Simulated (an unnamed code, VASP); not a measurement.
**Sc2GaSbAs2 in VASP and in the unnamed code**

```
Sc Ga Sb As
1.0
     4.96083    0.00000    0.00000
    -2.48042    4.29621    0.00000
     0.00000    0.00000   11.02629
Sc Ga Sb As
2 1 1 2
Direct
  0.00000 0.00000 0.25198
  0.00000 0.00000 0.74802
  0.00000 0.00000 0.00000
  0.00000 0.00000 0.50000
  0.33333 0.66667 0.50000
  0.66667 0.33333 0.50000
```

Alike in both runs: functional PBE; k mesh 12 × 12 × 4; occupations gaussian, width 0.1 eV; no spin polarisation.

The unnamed code relaxed the structure, and its values are those at the end. VASP's run is a single point on that final structure, the one shown.

|  | VASP | unnamed code |
| --- | --- | --- |
| version | VASP 6.6.1 | unnamed code |
| potentials or method | VASP PAW PBE potentials, release 64 (Sc_sv, Ga_d, Sb, As) | scalar-relativistic, plane waves, PAW |
| plane-wave cutoff (eV) | 520 | 420 |
| valence electrons in the cell | 50 | 80 |

VASP gave:

- gap on the k mesh at the Fermi level (eV): none
- pressure (GPa): 0.1
- rms of the force components (eV/Å): 0.004

Task: Estimate the unnamed code's values.

Result: gap on the k mesh at the Fermi level (eV): none; pressure (GPa): 0.0; rms of the force components (eV/Å): 0.001.

A gap of «none» marks a metal or a gap that the smearing closes. VASP's potentials hold 50 valence electrons a cell and the unnamed code's 80, so a difference there can come from the potentials and not from the codes.

Neither program's run includes spin-orbit coupling.

How long it took:

|  | VASP | unnamed code |
| --- | --- | --- |
| wall time | not given | 140 s |
| run on | 1 core | 1 thread |
| processor | Intel Xeon 8259CL | Arm Neoverse V2 |
| launch command | `mpirun -np 1 vasp_std > vasp.out` | `dft run input.yaml --threads 1 --pin off --max-ram 2560MiB --backend cpu --events-out ev --progress --plain --runs-dir out` |

Each time is that of a single run on a host shared with other jobs, which can slow it. The unnamed code's time covers its whole relaxation, of 4 steps. The unnamed code was a development build.
